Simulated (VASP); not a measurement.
# H2 in VASP: further runs

The runs below take H2 through relaxation of the atoms, single point, with LDA.

All numbers are computed with VASP 6.6.1; they aren't measurements. Logs are shortened: lines on timing, memory, paths and dates and some standing lists are left out, and cuts for length are marked.

## (1) The cell of the first run

The cell holds a molecule in a box, 2 atoms: a = 12.000 Å, b = 12.500 Å, c = 13.000 Å, α = 90.00°, β = 90.00°, γ = 90.00°.

## (2) Relaxation of the atoms, LDA

INCAR reads:

```
ALGO = Normal
EDIFF = 1E-7
EDIFFG = -0.005
ENCUT = 450
GGA = CA
GGA_COMPAT = F
IBRION = 2
ISIF = 2
ISMEAR = 0
LASPH = T
LCHARG = F
LREAL = F
LWAVE = F
NELM = 120
NELMDL = -8
NELMIN = 4
NSW = 80
PREC = Accurate
SIGMA = 0.05
```

KPOINTS reads:

```
k-points
0
Gamma
  1 1 1
```

POSCAR reads:

```
H
1.0
   12.0000000000      0.0000000000      0.0000000000
    0.0000000000     12.5000000000      0.0000000000
    0.0000000000      0.0000000000     13.0000000000
H
2
Direct
    0.5000000000      0.5000000000      0.5284615400
    0.5000000000      0.5000000000      0.4715384600
```

Potentials or basis: VASP PAW LDA potentials, release 64 (H).

Launch:

```console
$ cat potpaw_LDA.64/H/POTCAR > POTCAR
$ mpirun -np 1 vasp_gam > vasp.out
```

OUTCAR:

```text
EDIFF = 1E-7
   EDIFFG = -0.005
   ENCUT = 450
   GGA = CA
   IBRION = 2
   ISIF = 2
   ISMEAR = 0
   LASPH = T
   LREAL = F
   NELM = 120
   NELMDL = -8
   NELMIN = 4
   NSW = 80
   PREC = Accurate

 ion  position               nearest neighbor table
   1  0.500  0.500  0.528-   2 0.74
   2  0.500  0.500  0.472-   1 0.74

  LATTYP: Found a simple orthorhombic cell.
 ALAT       =    12.0000000000
 B/A-ratio  =     1.0416666667
 C/A-ratio  =     1.0833333333

  Lattice vectors:

 A1 = (  12.0000000000,   0.0000000000,   0.0000000000)
 A2 = (   0.0000000000,  12.5000000000,   0.0000000000)
 A3 = (   0.0000000000,   0.0000000000,  13.0000000000)

Analysis of symmetry for initial positions (statically):
=====================================================================
 Subroutine PRICEL returns:
 Original cell was already a primitive cell.

 Routine SETGRP: Setting up the symmetry group for a
 simple orthorhombic supercell.

 Subroutine GETGRP returns: Found  8 space group operations
 (whereof  8 operations were pure point group operations)
 out of a pool of  8 trial point group operations.

The static configuration has the point symmetry D_2h.

Analysis of symmetry for dynamics (positions and initial velocities):
=====================================================================
 Subroutine PRICEL returns:
 Original cell was already a primitive cell.

 Routine SETGRP: Setting up the symmetry group for a
 simple orthorhombic supercell.

 Subroutine GETGRP returns: Found  8 space group operations
 (whereof  8 operations were pure point group operations)
 out of a pool of  8 trial point group operations.

The dynamic configuration has the point symmetry D_2h.

 Subroutine INISYM returns: Found  8 space group operations
 (whereof  8 operations are pure point group operations),
 and found     1 'primitive' translations

----------------------------------------------------------------------------------------

                                     Primitive cell

  volume of cell :    1950.0000

  direct lattice vectors                    reciprocal lattice vectors
    12.000000000  0.000000000  0.000000000     0.083333333  0.000000000  0.000000000
     0.000000000 12.500000000  0.000000000     0.000000000  0.080000000  0.000000000
     0.000000000  0.000000000 13.000000000     0.000000000  0.000000000  0.076923077

  length of vectors
    12.000000000 12.500000000 13.000000000     0.083333333  0.080000000  0.076923077

  position of ions in fractional coordinates (direct lattice)
     0.500000000  0.500000000  0.528461540
     0.500000000  0.500000000  0.471538460

  ion indices of the primitive-cell ions
   primitive index   ion index
                 1           1
                 2           2

----------------------------------------------------------------------------------------

 KPOINTS: k-points

Automatic generation of k-mesh.
 Grid dimensions read from file:
 generate k-points for:    1    1    1

 Generating k-lattice:

  Cartesian coordinates                     Fractional coordinates (reciprocal lattice)
     0.083333333  0.000000000  0.000000000     1.000000000  0.000000000  0.000000000
     0.000000000  0.080000000  0.000000000     0.000000000  1.000000000  0.000000000
     0.000000000  0.000000000  0.076923077     0.000000000  0.000000000  1.000000000

  Length of vectors
     0.083333333  0.080000000  0.076923077

  Shift w.r.t. Gamma in fractional coordinates (k-lattice)
     0.000000000  0.000000000  0.000000000

 Subroutine IBZKPT returns following result:
 ===========================================

 Found      1 irreducible k-points:

 Following reciprocal coordinates:
            Coordinates               Weight
  0.000000  0.000000  0.000000      1.000000
   k-points           NKPTS =      1   k-points in BZ     NKDIM =      1   number of bands    NBANDS=      5
   number of dos      NEDOS =    301   number of ions     NIONS =      2
   total plane-waves  NPLWV = 680400
   dimension x,y,z NGX =    84 NGY =   90 NGZ =   90
   dimension x,y,z NGXF=   168 NGYF=  180 NGZF=  180
   ions per type =               2
   NGX,Y,Z   is equivalent  to a cutoff of  11.64, 11.97, 11.51 a.u.
   NGXF,Y,Z  is equivalent  to a cutoff of  23.27, 23.94, 23.02 a.u.
 SYSTEM =  unknown system
   PREC   = accura    normal or accurate (medium, high low for compatibility)
   ISTART =      0    job   : 0-new  1-cont  2-samecut
   ICHARG =      2    charge: 1-file 2-atom 10-const
   ISPIN  =      1    spin polarized calculation?
   LNONCOLLINEAR =      F non collinear calculations
   LSORBIT =      F    spin-orbit coupling
   LASPH  =      T    aspherical Exc in radial PAW
   ENCUT  =  450.0 eV  33.07 Ry    5.75 a.u.  20.76 21.62 22.49*2*pi/ulx,y,z
   NELM   =    120;   NELMIN=  4; NELMDL= -8     # of ELM steps
   EDIFF  = 0.1E-06   stopping-criterion for ELM
   LREAL  =      F    real-space projection
   EDIFFG = -.5E-02   stopping-criterion for IOM
   NSW    =     80    number of steps for IOM
   IBRION =      2    ionic relax: 0-MD 1-quasi-New 2-CG
   NFREE  =      1    steps in history (QN), initial steepest desc. (CG)
   ISIF   =      2    stress and relaxation
   ISYM   =      2    0-nonsym 1-usesym 2-fastsym
   POTIM  = 0.5000    time-step for ionic-motion
   TEBEG  =    0.0;   TEEND  =   0.0 temperature during run
   PSTRESS=    0.0 pullay stress
   NELECT =       2.0000    total number of electrons
   NUPDOWN=      -1.0000    fix difference up-down
   EMIN   =  10.00;   EMAX   =-10.00  energy-range for DOS
   EFERMI =   0.00;   METHOD = LEGACY
   ISMEAR =     0;   SIGMA  =   0.05  broadening in eV -4-tet -1-fermi 0-gaus
   EFERMI_NEDOS =   21; number of points for ismear=-14 and -15
   IALGO  =     38    algorithm
   IMIX   =      4    mixing-type and parameters
     AMIX     =   0.40;   BMIX     =  1.00
     AMIX_MAG =   1.60;   BMIX_MAG =  1.00
  volume/ion in A,a.u.               =     975.00      6579.62
  Fermi-wavevector in a.u.,A,eV,Ry     =   0.165097  0.311989  0.370856  0.027257
  Thomas-Fermi vector in A             =   0.866411
   LORBIT       =      0    0 simple, 1 ext, 2 COOP (PROOUT), +10 PAW based schemes
   GGA     = CA    functional components
   LHFCALC =     F    Hartree Fock is set to
   AEXX    =    0.0000 exact exchange contribution
   IVDW    =     0    specifies the selected vdW correction
   LEPSILON=     F    determine dielectric tensor
   LRPA    =     F    only Hartree local field effects (RPA)
 conjugate gradient relaxation of ions
 non-spin polarized calculation
 Gauss-broadening in eV      SIGMA  =   0.05
  energy-cutoff  :      450.00
  volume of cell :     1950.00
 maximum number of plane-waves:     21118
 NGX is ok and might be reduce to    84

--------------------------------------- Ionic step        1  -------------------------------------------

 number of electron       2.0000003 magnetization

 Free energy of the ion-electron system (eV)
  ---------------------------------------------------
  ext. energy  EPLUGINS =         0.00000000
  ---------------------------------------------------
  free energy    TOTEN  =        -6.68218829 eV

  energy without entropy =       -6.68218829  energy(sigma->0) =       -6.68218829

------------------------ aborting loop because EDIFF is reached ----------------------------------------

  FORCE on cell =-STRESS in cart. coord.  units (eV):
  Direction    XX          YY          ZZ          XY          YZ          ZX
  --------------------------------------------------------------------------------------
  -------------------------------------------------------------------------------------
  Total       -0.0660030     -0.0664286      0.5913669     -0.0000000      0.0000000      0.0000000
  in kB       -0.0542300     -0.0545797      0.4858844     -0.0000000      0.0000000      0.0000000
  external PRESSURE =       0.1256916 kB  Pullay stress =       0.0000000 kB
[... 89 lines left out ...]
  FREE ENERGIE OF THE ION-ELECTRON SYSTEM (eV)
  ---------------------------------------------------
  free  energy   TOTEN  =        -6.6937547783 eV

  energy  without entropy=       -6.6937547783  energy(sigma->0) =       -6.69375478

[... ionic steps 4 to 12 ...]

--------------------------------------- Ionic step       13  -------------------------------------------

 number of electron       2.0000001 magnetization

------------------------ aborting loop because EDIFF is reached ----------------------------------------

  FORCE on cell =-STRESS in cart. coord.  units (eV):
  Direction    XX          YY          ZZ          XY          YZ          ZX
  --------------------------------------------------------------------------------------
  -------------------------------------------------------------------------------------
  Total       -0.0646734     -0.0651044     -0.0736050      0.0000000      0.0000000      0.0000000
  in kB       -0.0531376     -0.0534917     -0.0604760      0.0000000      0.0000000      0.0000000
  external PRESSURE =      -0.0557018 kB  Pullay stress =       0.0000000 kB
[... 57 lines left out ...]
  energy  without entropy=       -6.6937547934  energy(sigma->0) =       -6.69375479

--------------------------------------- Ionic step       15  -------------------------------------------

 number of electron       2.0000001 magnetization

 Free energy of the ion-electron system (eV)
  ---------------------------------------------------
  ext. energy  EPLUGINS =         0.00000000
  ---------------------------------------------------
  free energy    TOTEN  =        -6.69375529 eV

  energy without entropy =       -6.69375529  energy(sigma->0) =       -6.69375529

 E-fermi :  -9.8771     XC(G=0):  -0.1903

 val. band max:      -10.1318466366   @ k =   0.0000   0.0000   0.0000
 cond. band min:      -0.0802818411   @ k =   0.0000   0.0000   0.0000
 fundamental gap:     10.0515647954
 Fermi energy:        -9.8771335031

 k-point     1 :       0.0000    0.0000    0.0000
  band No.  band energies     occupation
      1     -10.1318      2.00000
      2      -0.0803      0.00000
      3       0.2309      0.00000
      4       0.7012      0.00000
      5       0.7577      0.00000

------------------------ aborting loop because EDIFF is reached ----------------------------------------

  FORCE on cell =-STRESS in cart. coord.  units (eV):
  Direction    XX          YY          ZZ          XY          YZ          ZX
  --------------------------------------------------------------------------------------
  -------------------------------------------------------------------------------------
  Total       -0.0646703     -0.0651014     -0.0774969      0.0000000      0.0000000      0.0000000
  in kB       -0.0531350     -0.0534892     -0.0636737      0.0000000      0.0000000      0.0000000
  external PRESSURE =      -0.0567660 kB  Pullay stress =       0.0000000 kB
[... 17 lines left out ...]
  FREE ENERGIE OF THE ION-ELECTRON SYSTEM (eV)
  ---------------------------------------------------
  free  energy   TOTEN  =        -6.6937552877 eV

  energy  without entropy=       -6.6937552877  energy(sigma->0) =       -6.69375529

 reached required accuracy - stopping structural energy minimisation
```

Wall time 2.5 min (1 thread of Intel Xeon (Emerald Rapids), shared host); peak memory 0.77 GiB.

Results:

| Quantity | Value |
| --- | --- |
| Free energy | -6.6938 eV |
| Energy gained by relaxing | 5.8 meV/atom |
| Ionic steps | 15 |
| Gap between the frontier levels | 10.05 eV |

Forces in eV/Å, atoms in the order of the input:
```
H    0.000  0.000  0.003
H    0.000  0.000 -0.003
```

The path:
| step | energy change (eV) | largest force (eV/Å) | pressure (GPa) |
| --- | --- | --- | --- |
| 1 | 0.0000 | 0.9099 | 0.01 |
| 2 | 0.0421 | 1.6372 | -0.04 |
| 3 | -0.0116 | 0.0056 | -0.01 |
| 4 | -0.0116 | 0.0112 | -0.01 |
| 5 | -0.0116 | 0.0109 | -0.01 |
| 6 | -0.0116 | 0.0098 | -0.01 |
| 7 | -0.0116 | 0.0098 | -0.01 |
| 8 | -0.0116 | 0.0097 | -0.01 |
| 9 | -0.0116 | 0.0097 | -0.01 |
| 10 | -0.0116 | 0.0096 | -0.01 |
| 11 | -0.0116 | 0.0094 | -0.01 |
| 12 | -0.0116 | 0.0089 | -0.01 |
| 13 | -0.0116 | 0.0081 | -0.01 |
| 14 | -0.0116 | 0.0064 | -0.01 |
| 15 | -0.0116 | 0.0030 | -0.01 |

Final structure:
```
H
1.0
    12.00000    0.00000    0.00000
     0.00000   12.50000    0.00000
     0.00000    0.00000   13.00000
H
2
Direct
  0.50000 0.50000 0.52946
  0.50000 0.50000 0.47054
```

## (3) Single point, LDA

INCAR reads:

```
ALGO = Normal
EDIFF = 1E-6
ENCUT = 400
GGA = CA
GGA_COMPAT = False
ISIF = 2
ISMEAR = 0
LASPH = True
LCHARG = False
LREAL = False
LWAVE = False
NBANDS = 8
NELM = 120
NELMDL = -8
PREC = Accurate
SIGMA = 0.05
```

KPOINTS is that of step 2.

POSCAR reads:

```
H
1.0
   12.0000000000      0.0000000000      0.0000000000
    0.0000000000     12.5000000000      0.0000000000
    0.0000000000      0.0000000000     13.0000000000
H
2
Direct
    0.5000000000      0.5000000000      0.5294324622
    0.5000000000      0.5000000000      0.4705675378
```

Potentials or basis: VASP PAW LDA potentials, release 64 (H).

Launch:

```console
$ cat potpaw_LDA.64/H/POTCAR > POTCAR
$ mpirun -np 1 vasp_gam > vasp.out
```

Run time: 31 s. Hardware: 1 thread of Intel Xeon 8481C, shared host; peak memory 0.61 GiB.

It converged, with:

```yaml
Free_energy: -6.6863 eV
Largest_force: 0.042 eV/Å
Gap_between_the_frontier_levels: 10.04 eV
```

Forces on the atoms (eV/Å):
```
H    0.000  0.000  0.042
H    0.000  0.000 -0.042
```

Levels at points of the mesh, in eV from the valence-band top:
```tsv
k point	band 1	band 2	band 3	band 4
(0.00, 0.00, 0.00)	0.00	10.04	10.37	10.83
```
